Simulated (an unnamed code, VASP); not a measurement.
## Two plane-wave programs on Hf3TiO8

```
Ti Hf O
1.0
     3.59853    3.59853    0.00000
    -3.59853    3.59853    0.00000
     0.00000    0.00000    5.08968
Ti Hf O
1 3 8
Direct
  0.00000 0.50000 0.50000
  0.50000 0.00000 0.50000
  0.00000 0.00000 0.00000
  0.50000 0.50000 0.00000
  0.21188 0.28812 0.71181
  0.78812 0.71188 0.71181
  0.29353 0.79353 0.79357
  0.70647 0.20647 0.79357
  0.21188 0.71188 0.28819
  0.78812 0.28812 0.28819
  0.29353 0.20647 0.20643
  0.70647 0.79353 0.20643
```

Alike in both runs: functional PBE; k mesh 6 × 6 × 6; occupations gaussian, width 0.02 eV; no spin polarisation.

The unnamed code relaxed the structure, and its values are those at the end. VASP's run is a single point on that final structure, the one shown.

|  | VASP | unnamed code |
| --- | --- | --- |
| version | VASP 6.6.1 | unnamed code |
| potentials or method | VASP PAW PBE potentials, release 64 (Ti_sv, Hf_pv, O) | scalar-relativistic, plane waves, PAW |
| plane-wave cutoff (eV) | 600 | 420 |
| valence electrons in the cell | 90 | 138 |

```csv
,VASP,unnamed code,unnamed code less VASP
gap on the k mesh at the Fermi level (eV),3.39,3.42,+0.025
least direct gap on the mesh (eV),3.45,3.48,+0.025
pressure (GPa),-2.7,0.0,+2.68
rms of the force components (eV/Å),0.066,0.001,-0.0647
```

VASP's potentials hold 90 valence electrons a cell and the unnamed code's 138, so a difference there can come from the potentials and not from the codes.

Spin-orbit coupling is off throughout.

Cost of the runs:

- unnamed code: 53 s of wall time on 8 threads of an Intel Xeon Platinum 8259CL (Skylake/Cascade Lake), started by `dft run input.yaml --threads 8 --pin off --max-ram 20480MiB --backend cpu --events-out ev --progress --plain --runs-dir out`.

Each time is that of a single run on a host shared with other jobs, which can slow it. The unnamed code's time covers its whole relaxation, of 6 steps. The unnamed code was a development build. These times show the scale of the cost.
